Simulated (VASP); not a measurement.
Wanted: the native input for a VASP 6.6.1 run.

```yaml
Task: single point
Functional: PBEsol
Dispersion: D4
Potentials_or_basis: VASP PAW PBE potentials, release 64 (Ga_d, N)
Cutoff: 520 eV
k_mesh: 12 × 12 × 1
Occupations: gaussian, width 0.04 eV
Spin: no spin polarisation
Dipole_correction: yes
Further_INCAR_settings: ALGO = Normal; EDIFF = 1e-06; NBANDS = 16; NELMDL = -8
```

The structure of GaN (v_r2.b) lies in POSCAR:

```
GaN
1.0
    3.1513997413      0.0000000000      0.0000000000
   -1.5756998707      2.7291922334      0.0000000000
    0.0000000000      0.0000000000     21.3200000000
Ga N
1 1
Direct
    0.3333333333      0.6666666667      0.6531940807
    0.6666666667      0.3333333333      0.6543407114
```

One way to write it, as run:

INCAR

```
SYSTEM = GaN
PREC = Accurate ; ENCUT = 520
EDIFF = 1E-6 ; ISMEAR = 0
SIGMA = 0.04 ; LREAL = .False.
LASPH = .True. ; NELM = 120
ALGO = Normal ; ISIF = 2
LWAVE = .False. ; LCHARG = .True.
LDIPOL = .True. ; IDIPOL = 3
DIPOL = 0.5 0.5 0.654 ; GGA = PS
IVDW = 13 ; LELF = .True.
LVHAR = .True. ; LVACPOTAV = .True.
NBANDS = 16 ; GGA_COMPAT = .False.
NELMDL = -8
```

KPOINTS

```
regular mesh
0
Gamma
  12 12 1
  0 0 0
```

Potentials or basis: VASP PAW PBE potentials, release 64 (Ga_d, N).

Launch:

```bash
$ cat potpaw_PBE.64/Ga_d/POTCAR potpaw_PBE.64/N/POTCAR > POTCAR
$ mpirun -np 1 vasp_std > vasp.out
```

It gave:

```yaml
Largest_force: 0.089 eV/Å
Band_gap_on_the_k_mesh: 2.50 eV, indirect (least direct gap 2.68 eV)
Dispersion_energy_per_atom: -0.077 eV
```

Caveat: the PAW data sets were made with another functional, which shifts forces and pressure a little.

It took 3.4 min on 1 thread of Intel Xeon 8259CL, on a shared host, peak memory 0.3 GiB.
